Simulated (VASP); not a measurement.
# YbB2 (P6/mmm) in VASP: a series of runs

The runs below take YbB2 through single point, with PBE.

Everything below comes from runs of VASP 6.6.1. Logs are shortened: lines on timing, memory, paths and dates and some standing lists are left out, and cuts for length are marked.

## 1. The cell of the first run

It takes space group P6/mmm (No. 191, hexagonal). The conventional cell has a = 3.173 Å, b = 3.173 Å, c = 3.765 Å, α = 90.00°, β = 90.00°, γ = 120.00°. Within 3.5 Å of Yb (site symmetry 6/mmm) lie 12 B at 2.63 Å and 6 Yb at 3.17 Å. B (site symmetry -6m2) has 3 B at 1.83 Å within 2.4 Å.

## 2. Single point, PBE (10.94 Å³/atom)

INCAR reads:

```
  PREC = Accurate
  ENCUT = 520
  EDIFF = 1E-6
  ISMEAR = 0
  SIGMA = 0.05
  LREAL = F
  LASPH = T
  NELM = 80
  ALGO = Normal
  ISIF = 2
  LWAVE = F
  LCHARG = F
  GGA = PE
  NBANDS = 22
```

KPOINTS reads:

```
regular mesh
0
Gamma
  12 12 10
```

POSCAR reads:

```
YbB2
1.0
    3.1730665371      0.0000000000      0.0000000000
   -1.5865332685      2.7479562290      0.0000000000
    0.0000000000      0.0000000000      3.7650282986
Yb B
1 2
Direct
    0.0000000000      0.0000000000      0.0000000000
    0.3333333333      0.6666666667      0.5000000000
    0.6666666667      0.3333333333      0.5000000000
```

Potentials or basis: VASP PAW PBE potentials, release 64 (Yb, B).

The run is started by

```console
> cat potpaw_PBE.64/Yb/POTCAR potpaw_PBE.64/B/POTCAR > POTCAR
> mpirun -np 1 vasp_std > vasp.out
```

OUTCAR:

```text
PREC = Accurate
   ENCUT = 520
   EDIFF = 1E-6
   ISMEAR = 0
   LREAL = F
   LASPH = T
   NELM = 80
   ISIF = 2
   GGA = PE

 ion  position               nearest neighbor table
   1  0.000  0.000  0.000-   2 2.63   3 2.63   2 2.63   3 2.63   2 2.63   2 2.63   3 2.63   3 2.63
                             3 2.63   3 2.63   2 2.63   2 2.63
   2  0.333  0.667  0.500-   3 1.83   3 1.83   3 1.83   1 2.63   1 2.63   1 2.63   1 2.63   1 2.63
                             1 2.63
   3  0.667  0.333  0.500-   2 1.83   2 1.83   2 1.83   1 2.63   1 2.63   1 2.63   1 2.63   1 2.63
                             1 2.63

  LATTYP: Found a hexagonal cell.
 ALAT       =     3.1730665371
 C/A-ratio  =     1.1865582567

  Lattice vectors:

 A1 = (   3.1730665371,   0.0000000000,   0.0000000000)
 A2 = (  -1.5865332685,   2.7479562290,   0.0000000000)
 A3 = (   0.0000000000,   0.0000000000,   3.7650282986)

Analysis of symmetry for initial positions (statically):
=====================================================================
 Subroutine PRICEL returns:
 Original cell was already a primitive cell.

 Routine SETGRP: Setting up the symmetry group for a
 hexagonal supercell.

 Subroutine GETGRP returns: Found 24 space group operations
 (whereof 24 operations were pure point group operations)
 out of a pool of 24 trial point group operations.

The static configuration has the point symmetry D_6h.

Analysis of symmetry for dynamics (positions and initial velocities):
=====================================================================
 Subroutine PRICEL returns:
 Original cell was already a primitive cell.

 Routine SETGRP: Setting up the symmetry group for a
 hexagonal supercell.

 Subroutine GETGRP returns: Found 24 space group operations
 (whereof 24 operations were pure point group operations)
 out of a pool of 24 trial point group operations.

The dynamic configuration has the point symmetry D_6h.

 Subroutine INISYM returns: Found 24 space group operations
 (whereof 24 operations are pure point group operations),
 and found     1 'primitive' translations

----------------------------------------------------------------------------------------

                                     Primitive cell

  volume of cell :      32.8290
[... 86 lines left out ...]
   LNONCOLLINEAR =      F non collinear calculations
   LSORBIT =      F    spin-orbit coupling
   LASPH  =      T    aspherical Exc in radial PAW
   ENCUT  =  520.0 eV  38.22 Ry    6.18 a.u.   5.90  5.90  7.00*2*pi/ulx,y,z
   NELM   =     80;   NELMIN=  2; NELMDL= -5     # of ELM steps
   EDIFF  = 0.1E-05   stopping-criterion for ELM
   LREAL  =      F    real-space projection
   EDIFFG = 0.1E-04   stopping-criterion for IOM
   NSW    =      0    number of steps for IOM
   IBRION =     -1    ionic relax: 0-MD 1-quasi-New 2-CG
   NFREE  =      0    steps in history (QN), initial steepest desc. (CG)
   ISIF   =      2    stress and relaxation
   ISYM   =      2    0-nonsym 1-usesym 2-fastsym
   POTIM  = 0.5000    time-step for ionic-motion
   TEBEG  =    0.0;   TEEND  =   0.0 temperature during run
   PSTRESS=    0.0 pullay stress
   NELECT =      30.0000    total number of electrons
   NUPDOWN=      -1.0000    fix difference up-down
   EMIN   =  10.00;   EMAX   =-10.00  energy-range for DOS
   EFERMI =   0.00;   METHOD = LEGACY
   ISMEAR =     0;   SIGMA  =   0.05  broadening in eV -4-tet -1-fermi 0-gaus
   EFERMI_NEDOS =   21; number of points for ismear=-14 and -15
   IALGO  =     38    algorithm
   IMIX   =      4    mixing-type and parameters
     AMIX     =   0.40;   BMIX     =  1.00
     AMIX_MAG =   1.60;   BMIX_MAG =  1.00
  volume/ion in A,a.u.               =      10.94        73.85
  Fermi-wavevector in a.u.,A,eV,Ry     =   1.588655  3.002122 34.338706  2.523824
  Thomas-Fermi vector in A             =   2.687625
   LORBIT       =      0    0 simple, 1 ext, 2 COOP (PROOUT), +10 PAW based schemes
   GGA     = PE    functional components
   LHFCALC =     F    Hartree Fock is set to
   AEXX    =    0.0000 exact exchange contribution
   IVDW    =     0    specifies the selected vdW correction
   LEPSILON=     F    determine dielectric tensor
   LRPA    =     F    only Hartree local field effects (RPA)
 non-spin polarized calculation
 Gauss-broadening in eV      SIGMA  =   0.05
  energy-cutoff  :      520.00
  volume of cell :       32.83
 maximum number of plane-waves:       900
 NGX is ok and might be reduce to    24
   NGX = 11   NGY = 11   NGZ = 15

 number of electron      30.0000004 magnetization

 Free energy of the ion-electron system (eV)
  ---------------------------------------------------
  ext. energy  EPLUGINS =         0.00000000
  ---------------------------------------------------
  free energy    TOTEN  =       -18.07828944 eV

  energy without entropy =      -18.07366629  energy(sigma->0) =      -18.07597786

 E-fermi :   4.3158     XC(G=0): -12.5089

 val. band max:        4.3153705291   @ k =   0.0833   0.0833   0.0000
 cond. band min:       4.3239394315   @ k =   0.5000  -0.0000   0.5000
 fundamental gap:      0.0085689024
 Fermi energy:         4.3157773075

 k-point     1 :       0.0000    0.0000    0.0000
  band No.  band energies     occupation
      1     -46.5167      2.00000
      2     -18.7420      2.00000
      3     -18.2774      2.00000
      4     -18.2774      2.00000
      5      -7.0176      2.00000
      6       2.6848      2.00000
[... 589 lines left out ...]
     21      12.5981      0.00000
     22      15.1269      0.00000

 [... further k-points ...]

------------------------ aborting loop because EDIFF is reached ----------------------------------------

  FORCE on cell =-STRESS in cart. coord.  units (eV):
  Direction    XX          YY          ZZ          XY          YZ          ZX
  --------------------------------------------------------------------------------------
  -------------------------------------------------------------------------------------
  Total        2.0184913      2.0184913      2.0554768      0.0000000     -0.0000000      0.0000000
  in kB       98.5099783     98.5099783    100.3150105      0.0000000     -0.0000000      0.0000000
  external PRESSURE =      99.1116557 kB  Pullay stress =       0.0000000 kB

 VOLUME and BASIS-vectors are now :
 -----------------------------------------------------------------------------
  energy-cutoff  :      520.00
  volume of cell :       32.83
      direct lattice vectors                 reciprocal lattice vectors
     3.173066537  0.000000000  0.000000000     0.315152547  0.181953408  0.000000000
    -1.586533268  2.747956229  0.000000000     0.000000000  0.363906815  0.000000000
     0.000000000  0.000000000  3.765028299     0.000000000  0.000000000  0.265602253

 POSITION                                       TOTAL-FORCE (eV/Angst)
 -----------------------------------------------------------------------------------
      0.00000      0.00000      0.00000         0.000000      0.000000      0.000000
     -0.00000      1.83197      1.88251        -0.000000      0.000000      0.000000
      1.58653      0.91599      1.88251         0.000000     -0.000000      0.000000
 -----------------------------------------------------------------------------------
    total drift:                               -0.000000      0.000000     -0.000000

  FREE ENERGIE OF THE ION-ELECTRON SYSTEM (eV)
  ---------------------------------------------------
  free  energy   TOTEN  =       -18.0782894420 eV

  energy  without entropy=      -18.0736662879  energy(sigma->0) =      -18.07597786
```

OSZICAR:

```text
N       E                     dE             d eps       ncg     rms          rms(c)
[... 42 lines left out ...]
DAV:  43    -0.180784769402E+02    0.22610E-03   -0.57285E-04  9102   0.693E-01    0.147E+00
DAV:  44    -0.180783470269E+02    0.12991E-03   -0.34134E-04  8288   0.483E-01    0.517E-01
DAV:  45    -0.180783182059E+02    0.28821E-04   -0.21199E-04  8816   0.480E-01    0.363E-01
DAV:  46    -0.180783137856E+02    0.44203E-05   -0.46088E-05  9246   0.271E-01    0.328E-01
DAV:  47    -0.180782956985E+02    0.18087E-04   -0.45573E-05  7482   0.419E-01    0.219E-01
DAV:  48    -0.180782930644E+02    0.26341E-05   -0.16432E-05  8414   0.163E-01    0.872E-02
DAV:  49    -0.180782892995E+02    0.37649E-05   -0.31570E-05  7000   0.167E-01    0.450E-02
DAV:  50    -0.180782894420E+02   -0.14253E-06   -0.71885E-07  4494   0.938E-03
   1 F= -.18078289E+02 E0= -.18075978E+02  d E =-.462315E-02
```

Wall time 3.1 min (1 thread of AMD EPYC 9R45 (Zen 5), shared host); peak memory 0.19 GiB.

What came out:

```
Free energy            : -18.0783 eV
Pressure               : 9.9 GPa
Band gap on the k mesh : zero (bands 15 and 16 overlap by 1.37 eV)
```

Stress tensor (GPa, compression positive):
```
 9.85  0.00  0.00
 0.00  9.85  0.00
 0.00  0.00 10.03
```

Levels at points of the mesh, in eV from the Fermi level:
```
           k point  band 13  band 14  band 15  band 16  band 17  band 18
(0.00, 0.00, 0.00)    -0.39    -0.39    -0.35     0.09     6.74     6.74
(0.50, 0.00, 0.00)    -0.34    -0.28    -0.01     0.08     3.76     6.01
(0.00, 0.00, 0.50)    -0.32     1.06     1.06     3.68     3.68     4.08
(0.50, 0.00, 0.50)    -0.39    -0.33    -0.29     0.01     5.85     6.55
```

Caveat: the cell stands under pressure; spin-orbit coupling is left out, which moves the levels of the heavy elements. Spin polarisation is off, so any magnetic state and its effect on volume and gap are missing.

(Continued in part 2 of 2.)
